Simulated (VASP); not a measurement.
Input of a VASP 6.6.1 run:

INCAR

```
SYSTEM = Al
PREC = Accurate
ENCUT = 400
EDIFF = 1E-6
ISMEAR = -1
SIGMA = 0.08
LREAL = .False.
LASPH = .True.
NELM = 120
ALGO = Normal
ISIF = 2
LWAVE = .False.
LCHARG = .False.
GGA = PE
NBANDS = 14
GGA_COMPAT = .False.
NELMDL = -8
```

Contents of KPOINTS:

```
regular mesh
0
Gamma
  16 16 1
  0 0 0
```

Contents of POSCAR:

```
Al
1.0
    2.8574853682      0.0000000000      0.0000000000
   -1.4287426841      2.4746549198      0.0000000000
    0.0000000000      0.0000000000     22.9994000000
Al
4
Direct
    0.0000000000      0.0000000000      0.3467818715
    0.3333333333      0.6666666667      0.4493921349
    0.6666666667      0.3333333333      0.5506078635
    0.0000000000      0.0000000000      0.6532181295
```

Potentials or basis: VASP PAW PBE potentials, release 64 (Al).

Launch:

```sh
$ cat potpaw_PBE.64/Al/POTCAR > POTCAR
$ mpirun -np 1 vasp_std > vasp.out
```

(1) Predict the band gap on the k mesh.

Results:

(1) zero (bands 6 and 7 overlap by 2.45 eV).

Caveat: there is no dipole correction, which matters where the two faces differ.

Timing: the PBE single point behind this (4 atoms in its input) took 95 s (wall time) on one MPI rank of Intel Xeon 8481C. The host was shared with other jobs, which can slow a run.
